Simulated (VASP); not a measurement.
# Zn2PtO3 (I4/mmm) in VASP: single point with PBE

Aim: the single point of Zn2PtO3 with PBE.

Program: VASP 6.6.1. These are calculated values, not measurements. Logs are shortened: lines on timing, memory, paths and dates and some standing lists are left out, and cuts for length are marked.

### 1 The cell of the first run

Symmetry: I4/mmm, No. 139, tetragonal system. The conventional cell has a = 4.926 Å, b = 4.926 Å, c = 7.230 Å, α = 90.00°, β = 90.00°, γ = 90.00°. Within 2.5 Å of Zn (site symmetry mmm) lie 4 O at 1.81 to 2.46 Å and 2 Pt at 2.46 Å. Within 3.3 Å of Pt (site symmetry 4/mmm) lie 4 Zn at 2.46 Å and 8 O at 3.05 Å. O (site symmetry -4m2) has 2 Zn at 1.81 Å within 2.4 Å. O (site symmetry 4/mmm) has 4 Zn at 2.46 Å and 8 O at 3.05 Å within 3.3 Å.

The cell was generated, and may not be a known phase.

### 2 Single point, PBE

INCAR reads:

```
ALGO     = Normal         # electronic algorithm
EDIFF    = 1E-6           # SCF threshold, eV
ENCUT    = 600            # plane-wave cutoff, eV
GGA      = PE             # functional
GGA_COMPAT= F            
ISIF     = 2              # what is computed and relaxed
ISMEAR   = 0              # smearing method
LASPH    = T              # aspherical terms in the spheres
LCHARG   = F              # write CHGCAR
LREAL    = F              # projectors in reciprocal space
LWAVE    = F              # write WAVECAR
NBANDS   = 35             # bands
NELM     = 120            # most SCF steps
PREC     = Accurate       # precision mode
SIGMA    = 0.15           # smearing width, eV
```

KPOINTS reads:

```
k-points
0
Gamma
  3 3 3
```

POSCAR reads:

```
Zn2PtO3
1.0
   -2.4628170131      2.4628170131      3.6147569561
    2.4628170131     -2.4628170131      3.6147569561
    2.4628170131      2.4628170131     -3.6147569561
Zn Pt O
2 1 3
Direct
    0.5000000000      0.0000000000      0.5000000000
    0.0000000000      0.5000000000      0.5000000000
    0.5000000000      0.5000000000      0.0000000000
    0.7500000000      0.2500000000      0.5000000000
    0.2500000000      0.7500000000      0.5000000000
    0.0000000000      0.0000000000      0.0000000000
```

Potentials or basis: VASP PAW PBE potentials, release 64 (Zn, Pt, O).

Launch:

```sh
cat potpaw_PBE.64/Zn/POTCAR potpaw_PBE.64/Pt/POTCAR potpaw_PBE.64/O/POTCAR > POTCAR
mpirun -np 1 vasp_std > vasp.out
```

OUTCAR:

```text
EDIFF = 1E-6
   ENCUT = 600
   GGA = PE
   ISIF = 2
   ISMEAR = 0
   LASPH = T
   LREAL = F
   NELM = 120
   PREC = Accurate

 ion  position               nearest neighbor table
   1  0.500  0.000  0.500-   4 1.81   5 1.81   3 2.46   6 2.46   3 2.46   6 2.46
   2  0.000  0.500  0.500-   4 1.81   5 1.81   3 2.46   6 2.46   6 2.46   3 2.46
   3  0.500  0.500  0.000-   1 2.46   2 2.46   1 2.46   2 2.46
   4  0.750  0.250  0.500-   1 1.81   2 1.81
   5  0.250  0.750  0.500-   1 1.81   2 1.81
   6  0.000  0.000  0.000-   1 2.46   2 2.46   2 2.46   1 2.46

  LATTYP: Found a body centered tetragonal cell.
 ALAT       =     4.9256340262
 C/A-ratio  =     1.4677326561

  Lattice vectors:

 A1 = (  -2.4628170131,   2.4628170131,   3.6147569561)
 A2 = (   2.4628170131,  -2.4628170131,   3.6147569561)
 A3 = (   2.4628170131,   2.4628170131,  -3.6147569561)

Analysis of symmetry for initial positions (statically):
=====================================================================
 Subroutine PRICEL returns:
 Original cell was already a primitive cell.

 Routine SETGRP: Setting up the symmetry group for a
 body centered tetragonal supercell.

 Subroutine GETGRP returns: Found 16 space group operations
 (whereof 16 operations were pure point group operations)
 out of a pool of 16 trial point group operations.

The static configuration has the point symmetry D_4h.

Analysis of symmetry for dynamics (positions and initial velocities):
=====================================================================
 Subroutine PRICEL returns:
 Original cell was already a primitive cell.

 Routine SETGRP: Setting up the symmetry group for a
 body centered tetragonal supercell.

 Subroutine GETGRP returns: Found 16 space group operations
 (whereof 16 operations were pure point group operations)
 out of a pool of 16 trial point group operations.

The dynamic configuration has the point symmetry D_4h.

 Subroutine INISYM returns: Found 16 space group operations
 (whereof 16 operations are pure point group operations),
 and found     1 'primitive' translations

----------------------------------------------------------------------------------------

                                     Primitive cell

  volume of cell :      87.7008

  direct lattice vectors                    reciprocal lattice vectors
    -2.462817013  2.462817013  3.614756956     0.000000000  0.203019549  0.138321886
     2.462817013 -2.462817013  3.614756956     0.203019549  0.000000000  0.138321886
     2.462817013  2.462817013 -3.614756956     0.203019549  0.203019549  0.000000000

  length of vectors
     5.019701498  5.019701498  5.019701498     0.245662129  0.245662129  0.287113000

  position of ions in fractional coordinates (direct lattice)
     0.500000000  0.000000000  0.500000000
     0.000000000  0.500000000  0.500000000
     0.500000000  0.500000000  0.000000000
     0.750000000  0.250000000  0.500000000
     0.250000000  0.750000000  0.500000000
     0.000000000  0.000000000  0.000000000

  ion indices of the primitive-cell ions
   primitive index   ion index
                 1           1
                 2           2
                 3           3
                 4           4
                 5           5
                 6           6

----------------------------------------------------------------------------------------

 KPOINTS: k-points

Automatic generation of k-mesh.
 Grid dimensions read from file:
 generate k-points for:    3    3    3

 Generating k-lattice:

  Cartesian coordinates                     Fractional coordinates (reciprocal lattice)
     0.000000000  0.067673183  0.046107295     0.333333333  0.000000000  0.000000000
     0.067673183  0.000000000  0.046107295     0.000000000  0.333333333  0.000000000
     0.067673183  0.067673183  0.000000000     0.000000000  0.000000000  0.333333333

  Length of vectors
     0.081887376  0.081887376  0.095704333

  Shift w.r.t. Gamma in fractional coordinates (k-lattice)
     0.000000000  0.000000000  0.000000000

 Subroutine IBZKPT returns following result:
 ===========================================

 Found      6 irreducible k-points:

 Following reciprocal coordinates:
            Coordinates               Weight
  0.000000  0.000000  0.000000      1.000000
  0.333333  0.000000  0.000000      8.000000
  0.333333  0.333333  0.000000      8.000000
 -0.333333  0.333333  0.000000      4.000000
 -0.333333  0.333333  0.333333      4.000000
 -0.333333 -0.333333  0.333333      2.000000
   k-points           NKPTS =      6   k-points in BZ     NKDIM =      6   number of bands    NBANDS=     35
   number of dos      NEDOS =    301   number of ions     NIONS =      6
   total plane-waves  NPLWV =  64000
   dimension x,y,z NGX =    40 NGY =   40 NGZ =   40
   dimension x,y,z NGXF=    80 NGYF=   80 NGZF=   80
   ions per type =               2   1   3
   NGX,Y,Z   is equivalent  to a cutoff of  13.25, 13.25, 13.25 a.u.
   NGXF,Y,Z  is equivalent  to a cutoff of  26.49, 26.49, 26.49 a.u.
 SYSTEM =  unknown system
   PREC   = accura    normal or accurate (medium, high low for compatibility)
   ISTART =      0    job   : 0-new  1-cont  2-samecut
   ICHARG =      2    charge: 1-file 2-atom 10-const
   ISPIN  =      1    spin polarized calculation?
   LNONCOLLINEAR =      F non collinear calculations
   LSORBIT =      F    spin-orbit coupling
   LASPH  =      T    aspherical Exc in radial PAW
   ENCUT  =  600.0 eV  44.10 Ry    6.64 a.u.  10.03 10.03 10.03*2*pi/ulx,y,z
   NELM   =    120;   NELMIN=  2; NELMDL= -5     # of ELM steps
   EDIFF  = 0.1E-05   stopping-criterion for ELM
   LREAL  =      F    real-space projection
   EDIFFG = 0.1E-04   stopping-criterion for IOM
   NSW    =      0    number of steps for IOM
   IBRION =     -1    ionic relax: 0-MD 1-quasi-New 2-CG
   NFREE  =      0    steps in history (QN), initial steepest desc. (CG)
   ISIF   =      2    stress and relaxation
   ISYM   =      2    0-nonsym 1-usesym 2-fastsym
   POTIM  = 0.5000    time-step for ionic-motion
   TEBEG  =    0.0;   TEEND  =   0.0 temperature during run
   PSTRESS=    0.0 pullay stress
   NELECT =      52.0000    total number of electrons
   NUPDOWN=      -1.0000    fix difference up-down
   EMIN   =  10.00;   EMAX   =-10.00  energy-range for DOS
   EFERMI =   0.00;   METHOD = LEGACY
   ISMEAR =     0;   SIGMA  =   0.15  broadening in eV -4-tet -1-fermi 0-gaus
   EFERMI_NEDOS =   21; number of points for ismear=-14 and -15
   IALGO  =     38    algorithm
   IMIX   =      4    mixing-type and parameters
     AMIX     =   0.40;   BMIX     =  1.00
     AMIX_MAG =   1.60;   BMIX_MAG =  1.00
  volume/ion in A,a.u.               =      14.62        98.64
  Fermi-wavevector in a.u.,A,eV,Ry     =   1.375334  2.599004 25.736010  1.891543
  Thomas-Fermi vector in A             =   2.500679
   LORBIT       =      0    0 simple, 1 ext, 2 COOP (PROOUT), +10 PAW based schemes
   GGA     = PE    functional components
   LHFCALC =     F    Hartree Fock is set to
   AEXX    =    0.0000 exact exchange contribution
   IVDW    =     0    specifies the selected vdW correction
   LEPSILON=     F    determine dielectric tensor
   LRPA    =     F    only Hartree local field effects (RPA)
 non-spin polarized calculation
 Gauss-broadening in eV      SIGMA  =   0.15
  energy-cutoff  :      600.00
  volume of cell :       87.70
 maximum number of plane-waves:      2942
   NGX = 21   NGY = 21   NGZ = 21

 number of electron      51.9999986 magnetization

 Free energy of the ion-electron system (eV)
  ---------------------------------------------------
  ext. energy  EPLUGINS =         0.00000000
  ---------------------------------------------------
  free energy    TOTEN  =       -21.31421949 eV

  energy without entropy =      -21.16893233  energy(sigma->0) =      -21.24157591

 E-fermi :   0.8434     XC(G=0): -10.3707

 val. band max:        0.8228763154   @ k =   0.3333   0.3333   0.0000
 cond. band min:       0.8514640273   @ k =   0.3333   0.0000   0.0000
 fundamental gap:      0.0285877119
 Fermi energy:         0.8433536002

 k-point     1 :       0.0000    0.0000    0.0000
  band No.  band energies     occupation
      1     -16.7540      2.00000
      2     -16.0064      2.00000
      3     -14.5788      2.00000
      4      -6.9482      2.00000
      5      -5.7287      2.00000
      6      -5.4645      2.00000
[... 27 lines left out ...]
     34      12.9488      0.00000
     35      12.9766      0.00000

 k-point     2 :       0.3333    0.0000    0.0000
  band No.  band energies     occupation
      1     -16.5574      2.00000
      2     -16.1890      2.00000
      3     -14.6005      2.00000
      4      -6.4352      2.00000
      5      -5.6441      2.00000
      6      -5.3363      2.00000
[... 27 lines left out ...]
     34      11.8556      0.00000
     35      13.1325      0.00000

 k-point     3 :       0.3333    0.3333    0.0000
  band No.  band energies     occupation
      1     -16.4604      2.00000
      2     -16.2548      2.00000
      3     -14.6168      2.00000
      4      -6.4605      2.00000
      5      -5.3430      2.00000
      6      -5.2896      2.00000
[... 27 lines left out ...]
     34      12.8963      0.00000
     35      13.0482      0.00000

 k-point     4 :      -0.3333    0.3333    0.0000
  band No.  band energies     occupation
      1     -16.6367      2.00000
      2     -16.0694      2.00000
      3     -14.6027      2.00000
      4      -6.9728      2.00000
      5      -5.4262      2.00000
      6      -5.2423      2.00000
[... 27 lines left out ...]
     34      12.2152      0.00000
     35      12.3087      0.00000

 k-point     5 :      -0.3333    0.3333    0.3333
  band No.  band energies     occupation
      1     -16.5637      2.00000
      2     -16.1302      2.00000
      3     -14.6374      2.00000
      4      -7.0047      2.00000
      5      -5.5823      2.00000
      6      -5.3170      2.00000
[... 27 lines left out ...]
     34      11.6689      0.00000
     35      12.4061      0.00000

 k-point     6 :      -0.3333   -0.3333    0.3333
  band No.  band energies     occupation
      1     -16.4016      2.00000
      2     -16.3347      2.00000
      3     -14.6342      2.00000
      4      -6.4801      2.00000
      5      -5.6389      2.00000
      6      -5.5631      2.00000
[... 27 lines left out ...]
     34      12.1232      0.00000
     35      12.1232      0.00000

------------------------ aborting loop because EDIFF is reached ----------------------------------------

  FORCE on cell =-STRESS in cart. coord.  units (eV):
  Direction    XX          YY          ZZ          XY          YZ          ZX
  --------------------------------------------------------------------------------------
  -------------------------------------------------------------------------------------
  Total        0.0861096      0.0861096      1.1627692      0.0000000      0.0000000      0.0000000
  in kB        1.5731086      1.5731086     21.2422604      0.0000000      0.0000000      0.0000000
  external PRESSURE =       8.1294925 kB  Pullay stress =       0.0000000 kB

 VOLUME and BASIS-vectors are now :
 -----------------------------------------------------------------------------
  energy-cutoff  :      600.00
  volume of cell :       87.70
      direct lattice vectors                 reciprocal lattice vectors
    -2.462817013  2.462817013  3.614756956     0.000000000  0.203019549  0.138321886
     2.462817013 -2.462817013  3.614756956     0.203019549  0.000000000  0.138321886
     2.462817013  2.462817013 -3.614756956     0.203019549  0.203019549  0.000000000

 POSITION                                       TOTAL-FORCE (eV/Angst)
 -----------------------------------------------------------------------------------
      0.00000      2.46282      0.00000        -0.000000     -0.000000      0.000000
      2.46282      0.00000      0.00000        -0.000000     -0.000000      0.000000
      0.00000      0.00000      3.61476        -0.000000     -0.000000      0.000000
      0.00000      2.46282      1.80738        -0.000000      0.000000      0.000000
      2.46282      0.00000      1.80738         0.000000     -0.000000     -0.000000
      0.00000      0.00000      0.00000        -0.000000     -0.000000      0.000000
 -----------------------------------------------------------------------------------
    total drift:                               -0.000000     -0.000000      0.000000

  FREE ENERGIE OF THE ION-ELECTRON SYSTEM (eV)
  ---------------------------------------------------
  free  energy   TOTEN  =       -21.3142194897 eV

  energy  without entropy=      -21.1689323261  energy(sigma->0) =      -21.24157591
```

It took 51 s on 1 thread of Intel Xeon 8481C, shared host; peak memory 0.25 GiB.

What came out:

```
Free energy            : -21.3142 eV
Pressure               : 0.8 GPa
Band gap on the k mesh : zero (bands 26 and 27 overlap by 0.10 eV)
```

Stress tensor (GPa, compression positive):
```
0.16 0.00 0.00
0.00 0.16 0.00
0.00 0.00 2.12
```

Levels at points of the mesh, in eV from the Fermi level:
```tsv
k point	band 24	band 25	band 26	band 27	band 28	band 29
(0.00, 0.00, 0.00)	-0.45	-0.42	0.04	0.04	0.54	4.73
```

Caveat: the k points lie up to 0.51 Å⁻¹ apart; spin-orbit coupling is left out, which moves the levels of the heavy elements.

The gap in the log of VASP goes by the Fermi energy; the results here count the filled bands.